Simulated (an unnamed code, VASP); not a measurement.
One calculation of Ti, two programs

The input POSCAR:

```
Ti
1.0
    4.3396206209      0.0000000000      0.0000000000
   -2.1698103104      3.7582217005      0.0000000000
    0.0000000000      0.0000000000      2.8245629368
Ti
3
Direct
    0.0000000000      0.0000000000      0.0000000000
    0.3333333333      0.6666666667      0.5000000000
    0.6666666667      0.3333333333      0.5000000000
```

Contents of INCAR.step1:

```
ALGO = Normal
EDIFF = 1E-4
ENCUT = 520
GGA = PE
ISMEAR = 0
LASPH = T
LCHARG = F
LREAL = F
LWAVE = T
NBANDS = 25
NELM = 100
PREC = Accurate
SIGMA = 0.15
```

The input INCAR.step2:

```
ALGO = Normal
EDIFF = 1E-6
ENCUT = 520
ISIF = 2
ISMEAR = 0
ISTART = 1
LASPH = T
LCHARG = T
LELF = T
LMIXTAU = T
LREAL = F
LVHAR = T
LWAVE = F
METAGGA = R2SCAN
NBANDS = 25
NELM = 100
PREC = Accurate
SIGMA = 0.15
```

File KPOINTS:

```
k-points
0
Gamma
  12 12 16
```

Input for the unnamed code:

```yaml
crystal:
  lattice:
    - [4.3396206209, 0.0, 0.0]
    - [-2.1698103104, 3.7582217005, 0.0]
    - [0.0, 0.0, 2.8245629368]
  atoms:
    - { symbol: Ti, position: [0.0, 0.0, 0.0] }
    - { symbol: Ti, position: [0.3333333333, 0.6666666667, 0.5] }
    - { symbol: Ti, position: [0.6666666667, 0.3333333333, 0.5] }
basis:
  ecutwfc: 500
kpoints:
  mp_grid: { grid: [12, 12, 16] }
hamiltonian:
  xc: r2scan
scf:
  occupations: { method: gaussian, width: 0.15 }
output:
  forces: true
  stress: true
  eigenvalues: true
```

Change from the starting cell: strain -0.050 along x and y, +0.000 along z, atoms carried along.

Alike in both runs: task single point; functional r2SCAN; k mesh 12 × 12 × 16; occupations gaussian, width 0.15 eV; no spin polarisation.

|  | VASP | unnamed code |
| --- | --- | --- |
| version | VASP 6.6.1 | unnamed code |
| potentials or method | VASP PAW PBE potentials, release 64 (Ti_sv) | scalar-relativistic, plane waves, PAW |
| plane-wave cutoff (eV) | 520 | 500 |
| valence electrons in the cell | 36 | 36 |

```tsv
	VASP	unnamed code	unnamed code less VASP
gap on the k mesh at the Fermi level (eV)	none	none	-
pressure (GPa)	14.7	14.1	-0.60
traceless stress, the component that is largest in VASP (GPa)	-7.01	-6.90	+0.105
```

VASP's potentials were made for PBE, not for r2SCAN. A gap of «none» marks a metal or a gap that the smearing closes.

Run times:

|  | unnamed code | VASP |
| --- | --- | --- |
| wall time | 5.8 s | not given |
| run on | 2 threads | 1 core |
| processor | virtual AMD Turin (Zen 5) | AMD EPYC 9R45 (Zen 5) |
| launch command | `dft run input.yaml --threads 2 --pin off --max-ram 5120MiB --backend cpu --events-out ev --progress --plain --runs-dir out` | `mpirun -np 1 vasp_std > vasp.out` |

Each time is that of a single run on a host shared with other jobs, which can slow it. A time includes anything else that the run computed. The unnamed code was a development build.
